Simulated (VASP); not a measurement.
# LiCl (P4_12_12) in VASP: notebook

LiCl is run at these levels: PBE; tasks: relaxation of shape and atoms at fixed volume, relaxation of cell and atoms.

Everything below comes from runs of VASP 6.6.1. Logs are shortened: lines on timing, memory, paths and dates and some standing lists are left out, and cuts for length are marked.

**1. The cell of the first run**

It takes space group P4_12_12 (No. 92, tetragonal). The conventional cell has a = 6.719 Å, b = 6.719 Å, c = 3.566 Å, α = 90.00°, β = 90.00°, γ = 90.00°. Li (site symmetry 2) has 4 Cl at 2.39 to 2.41 Å within 3.2 Å. Cl (site symmetry 2) has 4 Li at 2.39 to 2.41 Å within 3.2 Å.

**2. Relaxation of shape and atoms at fixed volume, PBE (20.12 Å³/atom)**

INCAR reads:

```
PREC = Accurate ; ENCUT = 600
EDIFF = 1E-7 ; ISMEAR = 0
SIGMA = 0.02 ; LREAL = False
LASPH = True ; NELM = 60
ALGO = Normal ; ISIF = 4
LWAVE = False ; LCHARG = False
GGA = PE ; IBRION = 2
NSW = 50 ; EDIFFG = -0.01
```

KPOINTS reads:

```
regular mesh
0
Gamma
  4 4 6
```

POSCAR reads:

```
LiCl
1.0
    6.7194374842      0.0000000000      0.0000000000
    0.0000000000      6.7194374842      0.0000000000
    0.0000000000      0.0000000000      3.5655061521
Li Cl
4 4
Direct
    0.6621108273      0.6621108273      0.5000000000
    0.1621108273      0.8378891727      0.2500000000
    0.3378891727      0.3378891727      0.0000000000
    0.8378891727      0.1621108273      0.7500000000
    0.8293504099      0.8293504099      0.0000000000
    0.3293504099      0.6706495901      0.7500000000
    0.1706495901      0.1706495901      0.5000000000
    0.6706495901      0.3293504099      0.2500000000
```

Potentials or basis: VASP PAW PBE potentials, release 64 (Li_sv, Cl).

The run is started by

```sh
$ cat potpaw_PBE.64/Li_sv/POTCAR potpaw_PBE.64/Cl/POTCAR > POTCAR
$ mpirun -np 1 vasp_std > vasp.out
```

OUTCAR:

```text
PREC = Accurate
   ENCUT = 600
   EDIFF = 1E-7
   ISMEAR = 0
   LREAL = False
   LASPH = True
   NELM = 60
   ISIF = 4
   GGA = PE
   IBRION = 2
   NSW = 50
   EDIFFG = -0.01

 ion  position               nearest neighbor table
   1  0.662  0.662  0.500-   5 2.39   5 2.39   8 2.41   6 2.41
   2  0.162  0.838  0.250-   6 2.39   6 2.39   7 2.41   5 2.41
   3  0.338  0.338  0.000-   7 2.39   7 2.39   8 2.41   6 2.41
   4  0.838  0.162  0.750-   8 2.39   8 2.39   5 2.41   7 2.41
   5  0.829  0.829  0.000-   1 2.39   1 2.39   4 2.41   2 2.41
   6  0.329  0.671  0.750-   2 2.39   2 2.39   3 2.41   1 2.41
   7  0.171  0.171  0.500-   3 2.39   3 2.39   4 2.41   2 2.41
   8  0.671  0.329  0.250-   4 2.39   4 2.39   1 2.41   3 2.41

  LATTYP: Found a simple tetragonal cell.
 ALAT       =     6.7194374842
 C/A-ratio  =     0.5306256901

  Lattice vectors:

 A1 = (   6.7194374842,   0.0000000000,   0.0000000000)
 A2 = (   0.0000000000,   6.7194374842,   0.0000000000)
 A3 = (   0.0000000000,   0.0000000000,   3.5655061521)

Analysis of symmetry for initial positions (statically):
=====================================================================
 Subroutine PRICEL returns:
 Original cell was already a primitive cell.

 Routine SETGRP: Setting up the symmetry group for a
 simple tetragonal supercell.

 Subroutine GETGRP returns: Found  8 space group operations
 (whereof  2 operations were pure point group operations)
 out of a pool of 16 trial point group operations.

The static configuration has the point symmetry C_2 .
 The point group associated with its full space group is D_4 .

Analysis of symmetry for dynamics (positions and initial velocities):
=====================================================================
 Subroutine PRICEL returns:
 Original cell was already a primitive cell.

 Routine SETGRP: Setting up the symmetry group for a
 simple tetragonal supercell.

 Subroutine GETGRP returns: Found  8 space group operations
 (whereof  2 operations were pure point group operations)
 out of a pool of 16 trial point group operations.

The dynamic configuration has the point symmetry C_2 .
 The point group associated with its full space group is D_4 .

 Subroutine INISYM returns: Found  8 space group operations
 (whereof  2 operations are pure point group operations),
 and found     1 'primitive' translations

----------------------------------------------------------------------------------------

                                     Primitive cell

  volume of cell :     160.9856

  direct lattice vectors                    reciprocal lattice vectors
     6.719437484  0.000000000  0.000000000     0.148821981  0.000000000  0.000000000
     0.000000000  6.719437484  0.000000000     0.000000000  0.148821981  0.000000000
     0.000000000  0.000000000  3.565506152     0.000000000  0.000000000  0.280465089

  length of vectors
     6.719437484  6.719437484  3.565506152     0.148821981  0.148821981  0.280465089

  position of ions in fractional coordinates (direct lattice)
     0.662110827  0.662110827  0.500000000
     0.162110827  0.837889173  0.250000000
     0.337889173  0.337889173  0.000000000
     0.837889173  0.162110827  0.750000000
     0.829350410  0.829350410  0.000000000
     0.329350410  0.670649590  0.750000000
     0.170649590  0.170649590  0.500000000
     0.670649590  0.329350410  0.250000000

  ion indices of the primitive-cell ions
   primitive index   ion index
                 1           1
                 2           2
                 3           3
                 4           4
                 5           5
                 6           6
                 7           7
                 8           8

----------------------------------------------------------------------------------------

 KPOINTS: regular mesh

Automatic generation of k-mesh.
 Grid dimensions read from file:
 generate k-points for:    4    4    6

 Generating k-lattice:

  Cartesian coordinates                     Fractional coordinates (reciprocal lattice)
     0.037205495  0.000000000  0.000000000     0.250000000  0.000000000  0.000000000
     0.000000000  0.037205495  0.000000000     0.000000000  0.250000000  0.000000000
     0.000000000  0.000000000  0.046744181     0.000000000  0.000000000  0.166666667

  Length of vectors
     0.037205495  0.037205495  0.046744181

  Shift w.r.t. Gamma in fractional coordinates (k-lattice)
     0.000000000  0.000000000  0.000000000

 Subroutine IBZKPT returns following result:
 ===========================================

 Found     24 irreducible k-points:

 Following reciprocal coordinates:
            Coordinates               Weight
  0.000000  0.000000  0.000000      1.000000
  0.250000  0.000000  0.000000      4.000000
  0.500000  0.000000  0.000000      2.000000
  0.250000  0.250000  0.000000      4.000000
  0.500000  0.250000  0.000000      4.000000
  0.500000  0.500000  0.000000      1.000000
[... 16 lines left out ...]
  0.500000  0.250000  0.500000      4.000000
  0.500000  0.500000  0.500000      1.000000
   k-points           NKPTS =     24   k-points in BZ     NKDIM =     24   number of bands    NBANDS=     25
   number of dos      NEDOS =    301   number of ions     NIONS =      8
   total plane-waves  NPLWV =  81648
   dimension x,y,z NGX =    54 NGY =   54 NGZ =   28
   dimension x,y,z NGXF=   108 NGYF=  108 NGZF=   56
   ions per type =               4   4
   NGX,Y,Z   is equivalent  to a cutoff of  13.36, 13.36, 13.06 a.u.
   NGXF,Y,Z  is equivalent  to a cutoff of  26.72, 26.72, 26.11 a.u.
 SYSTEM =  unknown system
   PREC   = accura    normal or accurate (medium, high low for compatibility)
   ISTART =      0    job   : 0-new  1-cont  2-samecut
   ICHARG =      2    charge: 1-file 2-atom 10-const
   ISPIN  =      1    spin polarized calculation?
   LNONCOLLINEAR =      F non collinear calculations
   LSORBIT =      F    spin-orbit coupling
   LASPH  =      T    aspherical Exc in radial PAW
   ENCUT  =  600.0 eV  44.10 Ry    6.64 a.u.  13.42 13.42  7.12*2*pi/ulx,y,z
   NELM   =     60;   NELMIN=  2; NELMDL= -5     # of ELM steps
   EDIFF  = 0.1E-06   stopping-criterion for ELM
   LREAL  =      F    real-space projection
   EDIFFG = -.1E-01   stopping-criterion for IOM
   NSW    =     50    number of steps for IOM
   IBRION =      2    ionic relax: 0-MD 1-quasi-New 2-CG
   NFREE  =      1    steps in history (QN), initial steepest desc. (CG)
   ISIF   =      4    stress and relaxation
   ISYM   =      2    0-nonsym 1-usesym 2-fastsym
   POTIM  = 0.5000    time-step for ionic-motion
   TEBEG  =    0.0;   TEEND  =   0.0 temperature during run
   PSTRESS=    0.0 pullay stress
   NELECT =      40.0000    total number of electrons
   NUPDOWN=      -1.0000    fix difference up-down
   EMIN   =  10.00;   EMAX   =-10.00  energy-range for DOS
   EFERMI =   0.00;   METHOD = LEGACY
   ISMEAR =     0;   SIGMA  =   0.02  broadening in eV -4-tet -1-fermi 0-gaus
   EFERMI_NEDOS =   21; number of points for ismear=-14 and -15
   IALGO  =     38    algorithm
   IMIX   =      4    mixing-type and parameters
     AMIX     =   0.40;   BMIX     =  1.00
     AMIX_MAG =   1.60;   BMIX_MAG =  1.00
  volume/ion in A,a.u.               =      20.12       135.80
  Fermi-wavevector in a.u.,A,eV,Ry     =   1.029199  1.944903 14.411966  1.059250
  Thomas-Fermi vector in A             =   2.163234
   LORBIT       =      0    0 simple, 1 ext, 2 COOP (PROOUT), +10 PAW based schemes
   GGA     = PE    functional components
   LHFCALC =     F    Hartree Fock is set to
   AEXX    =    0.0000 exact exchange contribution
   IVDW    =     0    specifies the selected vdW correction
   LEPSILON=     F    determine dielectric tensor
   LRPA    =     F    only Hartree local field effects (RPA)
 conjugate gradient relaxation of ions
 non-spin polarized calculation
 Gauss-broadening in eV      SIGMA  =   0.02
  energy-cutoff  :      600.00
  volume of cell :      160.99
 maximum number of plane-waves:      5398
 NGX is ok and might be reduce to    54

 number of electron      40.0000011 magnetization

 Free energy of the ion-electron system (eV)
  ---------------------------------------------------
  ext. energy  EPLUGINS =         0.00000000
  ---------------------------------------------------
  free energy    TOTEN  =       -29.28138174 eV

  energy without entropy =      -29.28138174  energy(sigma->0) =      -29.28138174

 E-fermi :  -0.5989     XC(G=0):  -7.7730

 val. band max:       -0.7535377973   @ k =   0.2500   0.2500   0.0000
 cond. band min:       5.0147346730   @ k =   0.0000   0.0000   0.0000
 fundamental gap:      5.7682724703
 Fermi energy:        -0.5988786337

 k-point     1 :       0.0000    0.0000    0.0000
  band No.  band energies     occupation
      1     -44.0432      2.00000
      2     -44.0413      2.00000
      3     -44.0410      2.00000
      4     -44.0410      2.00000
      5     -13.7889      2.00000
      6     -13.4268      2.00000
[... 17 lines left out ...]
     24       7.8329      0.00000
     25       7.9192      0.00000

 k-point     2 :       0.2500    0.0000    0.0000
  band No.  band energies     occupation
      1     -44.0429      2.00000
      2     -44.0417      2.00000
      3     -44.0409      2.00000
      4     -44.0408      2.00000
      5     -13.7493      2.00000
      6     -13.5198      2.00000
[... 17 lines left out ...]
     24       7.5228      0.00000
     25       8.1828      0.00000
[... 586 lines left out ...]
     24       7.6273      0.00000
     25       7.6577      0.00000

 k-point    24 :       0.5000    0.5000    0.5000
  band No.  band energies     occupation
      1     -44.0404      2.00000
      2     -44.0404      2.00000
      3     -44.0404      2.00000
      4     -44.0404      2.00000
      5     -13.2848      2.00000
      6     -13.2848      2.00000
[... 17 lines left out ...]
     24       7.0101      0.00000
     25       8.0536      0.00000

------------------------ aborting loop because EDIFF is reached ----------------------------------------

  FORCE on cell =-STRESS in cart. coord.  units (eV):
  Direction    XX          YY          ZZ          XY          YZ          ZX
  --------------------------------------------------------------------------------------
  -------------------------------------------------------------------------------------
  Total        0.7321750      0.7321750      0.8517281      0.0000000     -0.0000000      0.0000000
  in kB        7.2868266      7.2868266      8.4766555      0.0000000     -0.0000000      0.0000000
  external PRESSURE =       7.6834362 kB  Pullay stress =       0.0000000 kB

 VOLUME and BASIS-vectors are now :
 -----------------------------------------------------------------------------
  energy-cutoff  :      600.00
  volume of cell :      160.99
      direct lattice vectors                 reciprocal lattice vectors
     6.719437484  0.000000000  0.000000000     0.148821981  0.000000000  0.000000000
     0.000000000  6.719437484  0.000000000     0.000000000  0.148821981  0.000000000
     0.000000000  0.000000000  3.565506152     0.000000000  0.000000000  0.280465089

 POSITION                                       TOTAL-FORCE (eV/Angst)
 -----------------------------------------------------------------------------------
      4.44901      4.44901      1.78275        -0.002256     -0.002256     -0.000000
      1.08929      5.63014      0.89138        -0.002256      0.002256     -0.000000
      2.27043      2.27043      0.00000         0.002256      0.002256     -0.000000
      5.63014      1.08929      2.67413         0.002256     -0.002256      0.000000
      5.57277      5.57277      0.00000         0.002311      0.002311     -0.000000
      2.21305      4.50639      2.67413         0.002311     -0.002311      0.000000
      1.14667      1.14667      1.78275        -0.002311     -0.002311     -0.000000
      4.50639      2.21305      0.89138        -0.002311      0.002311      0.000000
 -----------------------------------------------------------------------------------
    total drift:                               -0.000000      0.000000      0.000000

  FREE ENERGIE OF THE ION-ELECTRON SYSTEM (eV)
  ---------------------------------------------------
  free  energy   TOTEN  =       -29.2813817406 eV

  energy  without entropy=      -29.2813817406  energy(sigma->0) =      -29.28138174

 reached required accuracy - stopping structural energy minimisation
```

It took 85 s on 1 thread of Intel Xeon 6975P-C (Granite Rapids), shared host; peak memory 0.3 GiB.

Results:

```yaml
Free_energy: -29.2814 eV
Pressure_after_relaxing: 0.8 GPa
Largest_force_after_relaxing: 0.003 eV/Å
Band_gap_on_the_k_mesh: 5.77 eV (least direct gap 5.83 eV)
```

Forces on the atoms (eV/Å):
```
Li  -0.002 -0.002  0.000
Li  -0.002  0.002  0.000
Li   0.002  0.002  0.000
Li   0.002 -0.002  0.000
Cl   0.002  0.002  0.000
Cl   0.002 -0.002  0.000
Cl  -0.002 -0.002  0.000
Cl  -0.002  0.002  0.000
```

Final structure:
```
Li Cl
1.0
     6.71944    0.00000    0.00000
     0.00000    6.71944    0.00000
     0.00000    0.00000    3.56551
Li Cl
4 4
Cartesian
  4.4490 4.4490 1.7828
  1.0893 5.6301 0.8914
  2.2704 2.2704 0.0000
  5.6301 1.0893 2.6741
  5.5728 5.5728 0.0000
  2.2130 4.5064 2.6741
  1.1467 1.1467 1.7828
  4.5064 2.2130 0.8914
```

Caveat: the cutoff is under 1.25 times the usual one of these potentials, so pressure, stress and relaxed cells hold a basis-set (Pulay) error; the relaxation stopped at its first step, so nothing moved. A k mesh can miss the band edges.

**3. Relaxation of cell and atoms, PBE**

This run uses another cell than the first one, of 20.70 Å³/atom.

INCAR reads:

```
SYSTEM = LiCl
PREC = Accurate
ENCUT = 600
EDIFF = 1E-7
ISMEAR = 0
SIGMA = 0.02
LREAL = .False.
LASPH = .True.
NELM = 60
ALGO = Normal
ISIF = 3
LWAVE = .False.
LCHARG = .False.
GGA = PE
IBRION = 2
NSW = 100
EDIFFG = -0.01
```

KPOINTS reads:

```
Automatic mesh
0
Gamma
  4 4 6
  0 0 0
```

POSCAR reads:

```
LiCl
1.0
    6.7794719547      0.0000000000      0.0000000000
    0.0000000000      6.7794719547      0.0000000000
    0.0000000000      0.0000000000      3.6028106126
Li Cl
4 4
Direct
    0.6628767342      0.6628767342      0.5000000000
    0.1628767342      0.8371232658      0.2500000000
    0.3371232658      0.3371232658      0.0000000000
    0.8371232658      0.1628767342      0.7500000000
    0.8300406679      0.8300406679      0.0000000000
    0.3300406679      0.6699593321      0.7500000000
    0.1699593321      0.1699593321      0.5000000000
    0.6699593321      0.3300406679      0.2500000000
```

Potentials or basis: VASP PAW PBE potentials, release 64 (Li_sv, Cl).

The run is started by

```sh
$ cat potpaw_PBE.64/Li_sv/POTCAR potpaw_PBE.64/Cl/POTCAR > POTCAR
$ mpirun -np 1 vasp_std > vasp.out
```

It took 72 s on 1 thread of AMD EPYC 9R45 (Zen 5), shared host; peak memory 0.28 GiB.

The run converged. Its results:

```
Free energy                  : -29.2944 eV
Pressure after relaxing      : 0.0 GPa
Largest force after relaxing : 0.006 eV/Å
Band gap on the k mesh       : 5.68 eV (least direct gap 5.73 eV)
```

Forces on the atoms (eV/Å):
```
Li  -0.002 -0.002  0.000
Li  -0.002  0.002  0.000
Li   0.002  0.002  0.000
Li   0.002 -0.002  0.000
Cl  -0.005 -0.005  0.000
Cl  -0.005  0.005  0.000
Cl   0.005  0.005  0.000
Cl   0.005 -0.005  0.000
```

Final structure:
```
Li Cl
1.0
     6.77947    0.00000    0.00000
     0.00000    6.77947    0.00000
     0.00000    0.00000    3.60281
Li Cl
4 4
Direct
  0.66288 0.66288 0.50000
  0.16288 0.83712 0.25000
  0.33712 0.33712 0.00000
  0.83712 0.16288 0.75000
  0.83004 0.83004 0.00000
  0.33004 0.66996 0.75000
  0.16996 0.16996 0.50000
  0.66996 0.33004 0.25000
```

Levels at points of the mesh, in eV from the valence-band top:
```tsv
k point	band 17	band 18	band 19	band 20	band 21	band 22	band 23	band 24
(0.00, 0.00, 0.00)	-0.10	-0.10	-0.07	-0.05	5.68	7.79	7.79	8.51
(0.50, 0.00, 0.00)	-0.22	-0.22	-0.06	-0.06	6.73	6.73	7.65	7.65
(0.50, 0.50, 0.00)	-0.07	-0.07	-0.06	-0.06	6.77	6.77	7.48	7.48
(0.00, 0.00, 0.50)	-0.47	-0.47	-0.17	-0.17	6.80	6.80	8.52	8.52
(0.50, 0.00, 0.50)	-0.60	-0.60	-0.19	-0.19	7.18	7.18	8.06	8.06
(0.50, 0.50, 0.50)	-0.48	-0.48	-0.48	-0.48	7.73	7.73	7.73	7.73
```

Caveat: the cutoff is under 1.25 times the usual one of these potentials, so pressure, stress and relaxed cells hold a basis-set (Pulay) error; the relaxation stopped at its first step, so nothing moved.

[end of part 1 of 2]
